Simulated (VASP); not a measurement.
HfH3:

```
CELL_PARAMETERS angstrom
-1.51737 1.51271 3.06452
1.50010 -1.52301 3.06101
1.54683 1.55246 -3.06970
ATOMIC_POSITIONS crystal
Hf 0.99757 0.99572 0.99089
H 0.73274 0.25752 0.48570
H 0.22152 0.72144 0.48195
H 0.50363 0.51251 0.97904
```

Program: VASP 6.6.1. Alike in all runs: task single point; level PBEsol; potentials or basis VASP PAW PBE potentials, release 64 (Hf_pv, H); no spin polarisation; cell as given; cutoff (eV) 520; smearing gaussian 0.1 eV.

**Question.** Order these runs on this cell by their pressure, lowest first.
A. k mesh 2 × 2 × 4
B. k mesh 1 × 1 × 1
C. k mesh 6 × 6 × 8

**Answer.** C (-5.5 GPa), A (0.0 GPa), B (15.2 GPa).

Caveats: all runs use coarse meshes; the PAW data sets were made with another functional, which shifts forces and pressure a little.

Timing: 3 timed runs behind this (PBEsol single point; inputs of 4 atoms) took 4.2 to 56 s of wall time each, on one MPI rank of Intel Xeon 6975P-C (Granite Rapids). The hosts were shared, so the times are rough.
